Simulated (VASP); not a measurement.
Write the native input for VASP 6.6.1 that does the following.

- Task: single point
- Functional: LDA
- Potentials or basis: VASP PAW LDA potentials, release 64 (Re)
- Cutoff: 600 eV
- k mesh: 18 × 18 × 10
- Occupations: gaussian, width 0.1 eV
- Spin: no spin polarisation
- Dipole correction: no
- Further INCAR settings: ALGO = Normal; EDIFF = 1e-06; NBANDS = 14

The structure of Re lies in POSCAR:

```
Re
1.0
    2.7375495686      0.0000000000      0.0000000000
   -1.3687747843      2.3707874706      0.0000000000
    0.0000000000      0.0000000000      4.4168137626
Re
2
Direct
    0.3333333333      0.6666666667      0.2500000000
    0.6666666667      0.3333333333      0.7500000000
```

These files were run (other wordings do the same):

INCAR

```
ALGO     = Normal         # electronic algorithm
EDIFF    = 1E-6           # SCF threshold, eV
ENCUT    = 600            # plane-wave cutoff, eV
GGA      = CA             # functional
GGA_COMPAT= F            
ISIF     = 2              # what is computed and relaxed
ISMEAR   = 0              # smearing method
LASPH    = T              # aspherical terms in the spheres
LCHARG   = F              # write CHGCAR
LREAL    = F              # projectors in reciprocal space
LWAVE    = F              # write WAVECAR
NBANDS   = 14             # bands
NELM     = 120            # most SCF steps
PREC     = Accurate       # precision mode
SIGMA    = 0.1            # smearing width, eV
```

KPOINTS

```
k-points
0
Gamma
  18 18 10
```

Potentials or basis: VASP PAW LDA potentials, release 64 (Re).

Run with:

```bash
$ cat potpaw_LDA.64/Re/POTCAR > POTCAR
$ mpirun -np 1 vasp_std > vasp.out
```

Results of the run:

The pressure is 1.6 GPa. The band gap on the k mesh is zero (bands 7 and 8 overlap by 3.46 eV).

Caveat: spin-orbit coupling is left out, which moves the levels of the heavy elements.

It took 80 s on 1 thread of Intel(R) Xeon(R) Processor (Emerald Rapids) (shared host), peak memory 0.22 GiB.
